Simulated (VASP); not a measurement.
Set up this calculation in VASP 6.6.1, as the native input.

* Task: single point
* Functional: HSE06
* Potentials or basis: VASP PAW PBE potentials, release 64 (H)
* Cutoff: 400 eV
* k mesh: 1 × 1 × 1
* Occupations: gaussian, width 0.02 eV
* Spin: no spin polarisation
* Dipole correction: no
* Grid for exact exchange (PRECFOCK): Normal
* Further INCAR settings: ALGO = Normal; EDIFF = 1e-06; NBANDS = 8
* Share of exact exchange: 0.25
* Screening parameter: 0.2079 1/Å

The system is H2, in a box.

```
CELL_PARAMETERS angstrom
10.00000 0.00000 0.00000
0.00000 10.00000 0.00000
0.00000 0.00000 10.00000
ATOMIC_POSITIONS crystal
H 0.50000 0.50000 0.45450
H 0.50000 0.50000 0.54550
```

The input as run:

POSCAR

```
H
1.0
   10.0000000000      0.0000000000      0.0000000000
    0.0000000000     10.0000000000      0.0000000000
    0.0000000000      0.0000000000     10.0000000000
H
2
Direct
    0.5000000000      0.5000000000      0.4545000000
    0.5000000000      0.5000000000      0.5455000000
```

INCAR.step1

```
SYSTEM = H
ALGO = Normal
EDIFF = 1E-5
ENCUT = 400
GGA = PE
GGA_COMPAT = .False.
ISIF = 2
ISMEAR = 0
LASPH = .True.
LCHARG = .False.
LREAL = .False.
LWAVE = .True.
NBANDS = 8
NELM = 120
NELMDL = -8
PREC = Accurate
SIGMA = 0.02
```

INCAR.step2

```
SYSTEM = H
ALGO = Normal
EDIFF = 1E-6
ENCUT = 400
GGA = PE
GGA_COMPAT = .False.
HFSCREEN = 0.2079
ISIF = 2
ISMEAR = 0
ISTART = 1
LASPH = .True.
LCHARG = .False.
LHFCALC = .True.
LREAL = .False.
LWAVE = .False.
NBANDS = 8
NELM = 120
PREC = Accurate
PRECFOCK = Normal
SIGMA = 0.02
```

KPOINTS

```
k-points
0
Gamma
  1 1 1
  0 0 0
```

Potentials or basis: VASP PAW PBE potentials, release 64 (H).

Command:

```bash
$ cat potpaw_PBE.64/H/POTCAR > POTCAR
$ cp INCAR.step1 INCAR
$ mpirun -np 1 vasp_gam > vasp.out
$ cp INCAR.step2 INCAR
$ mpirun -np 1 vasp_gam > vasp.out
```

Results of the run:

```json
{
 "Largest force": "3.618 eV/Å",
 "Gap between the frontier levels": "10.47 eV"
}
```

Caveat: the PAW data sets were made with another functional, which shifts forces and pressure a little.

Wall time 76 s on 1 thread of AMD EPYC 7R43 64-Core Processor (Zen 3), with other jobs on the host, peak memory 0.7 GiB.
